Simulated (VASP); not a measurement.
Wanted: the native input for a VASP 6.6.1 run.

| Property | Result |
| --- | --- |
| Task | single point |
| Functional | PBE |
| Potentials or basis | VASP PAW PBE potentials, release 64 (Si, As) |
| Cutoff | 500 eV |
| k mesh | 4 × 4 × 3 |
| Occupations | gaussian, width 0.2 eV |
| Spin | no spin polarisation |
| Dipole correction | no |
| Further INCAR settings | ALGO = Normal; EDIFF = 1e-06; NBANDS = 24 |

The structure of Si6As lies in POSCAR:

```
Si6As
1.0
    4.9249215836      0.0000000031      0.0000000000
   -2.4624607945      4.2651072015      0.0000000000
    0.0000000000      0.0000000000      7.0548726669
Si As
6 1
Direct
    0.8343823049      0.1656176951      0.8166095219
    0.8343823049      0.6687646098      0.8166095219
    0.3312353902      0.1656176951      0.8166095219
    0.8343823049      0.1656176951      0.1833904781
    0.8343823049      0.6687646098      0.1833904781
    0.3312353902      0.1656176951      0.1833904781
    0.6666666667      0.3333333333      0.5000000000
```

The cell was generated, and may not be a known phase.

One way to write it, as run:

INCAR

```
SYSTEM = Si6As
  PREC = Accurate
  ENCUT = 500
  EDIFF = 1E-6
  ISMEAR = 0
  SIGMA = 0.2
  LREAL = .False.
  LASPH = .True.
  NELM = 120
  ALGO = Normal
  ISIF = 2
  LWAVE = .False.
  LCHARG = .False.
  GGA = PE
  NBANDS = 24
  GGA_COMPAT = .False.
```

KPOINTS

```
Automatic mesh
0
Gamma
  4 4 3
  0 0 0
```

Potentials or basis: VASP PAW PBE potentials, release 64 (Si, As).

Command:

```bash
$ cat potpaw_PBE.64/Si/POTCAR potpaw_PBE.64/As/POTCAR > POTCAR
$ mpirun -np 1 vasp_std > vasp.out
```

It gave:

```
Pressure               : 0.1 GPa
Largest force          : 0.042 eV/Å
Band gap on the k mesh : zero (an odd number of electrons rules out a gap without spin polarisation)
```

Caveat: the k points lie up to 0.37 Å⁻¹ apart, too coarse for converged energies and pressures of a metal; an odd number of electrons without spin polarisation forces a metal; a magnetic or distorted state may lie lower.

Wall time 23 s on 1 thread of Intel(R) Xeon(R) Processor (Emerald Rapids) (shared host), peak memory 0.24 GiB.
